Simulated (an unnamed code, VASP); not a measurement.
**CdSiAg2Te4: VASP beside the unnamed code**

INCAR

```
SYSTEM = CdSiAg2Te4
PREC = Accurate
ENCUT = 520
EDIFF = 1E-6
ISMEAR = 0
SIGMA = 0.01
LREAL = .FALSE.
LASPH = .TRUE.
NELM = 100
ALGO = Normal
ISIF = 2
LWAVE = .FALSE.
LCHARG = .FALSE.
GGA = PE
NBANDS = 41
```

File KPOINTS:

```
Automatic mesh
0
G
  6 6 6
  0 0 0
```

POSCAR

```
CdSiAg2Te4
1.0
   -3.2001545453      3.2001545453      6.1763404346
    3.2001545453     -3.2001545453      6.1763404346
    3.2001545453      3.2001545453     -6.1763404346
Ag Cd Si Te
2 1 1 4
Direct
    0.0000000000      0.0000000000      0.0000000000
    0.7500000000      0.2500000000      0.5000000000
    0.2500000000      0.7500000000      0.5000000000
    0.5000000000      0.5000000000      0.0000000000
    0.1483411046      0.6099192253      0.9922274374
    0.3900807747      0.3823082121      0.5384218793
    0.6176917879      0.1561136672      0.0077725626
    0.8438863328      0.8516588954      0.4615781207
```

Input for the unnamed code:

```yaml
crystal:
  lattice:
    - [-3.2001545453, 3.2001545453, 6.1763404346]
    - [3.2001545453, -3.2001545453, 6.1763404346]
    - [3.2001545453, 3.2001545453, -6.1763404346]
  atoms:
    - { symbol: Ag, position: [0.0, 0.0, 0.0] }
    - { symbol: Ag, position: [0.75, 0.25, 0.5] }
    - { symbol: Cd, position: [0.25, 0.75, 0.5] }
    - { symbol: Si, position: [0.5, 0.5, 0.0] }
    - { symbol: Te, position: [0.1483411046, 0.6099192253, 0.9922274374] }
    - { symbol: Te, position: [0.3900807747, 0.3823082121, 0.5384218793] }
    - { symbol: Te, position: [0.6176917879, 0.1561136672, 0.0077725626] }
    - { symbol: Te, position: [0.8438863328, 0.8516588954, 0.4615781207] }
kpoints:
  mp_grid: { grid: [6, 6, 6] }
  band_path:
    path:
      - [0.0, 0.0, 0.0]
      - [0.0, 0.0, 0.5]
      - [0.25, 0.25, 0.25]
      - [0.0, 0.5, 0.0]
      - [0.5, 0.5, -0.5]
      - [0.3171149794, 0.6828850206, -0.3171149794]
      - [-0.3171149794, 0.3171149794, 0.3171149794]
      - [-0.1342299588, 0.1342299588, 0.5]
      - [0.5, 0.5, -0.1342299588]
    npoints: 1
hamiltonian:
  xc: pbe
scf:
  occupations: { method: fixed }
  n_extra_bands: 6
output:
  forces: true
  stress: true
  eigenvalues: true
```

Alike in both runs: task single point; functional PBE; k mesh 6 × 6 × 6; no spin polarisation.

|  | VASP | unnamed code |
| --- | --- | --- |
| version | VASP 6.6.1 | unnamed code |
| potentials or method | VASP PAW PBE potentials, release 64 (Ag, Cd, Si, Te) | plane waves, PAW |
| plane-wave cutoff (eV) | 520 | 420 |
| occupations | gaussian, width 0.01 eV | fixed |
| valence electrons in the cell | 62 | 126 |

|  | VASP | unnamed code | unnamed code less VASP |
| --- | --- | --- | --- |
| gap on the k mesh at the Fermi level (eV) | 0.60 | 0.60 | -0.002 |
| pressure (GPa) | 1.1 | 1.1 | -0.03 |
| rms of the force components (eV/Å) | 0.058 | 0.050 | -0.0082 |

Atom by atom the forces differ by 0.009 eV/Å (rms over components). VASP's potentials hold 62 valence electrons a cell and the unnamed code's 126, so a difference there can come from the potentials and not from the codes.

Neither program's run includes spin-orbit coupling.

Run times:

- unnamed code: 52 s of wall time on 2 threads of an Arm Neoverse V1, started by `dft run input.yaml --threads 2 --pin off --max-ram 3686MiB --backend cpu --events-out ev --progress --plain --runs-dir out`.

Each time is that of a single run on a host shared with other jobs, which can slow it. A run may also have computed things that aren't shown. The unnamed code was a development build. These times show the scale of the cost.
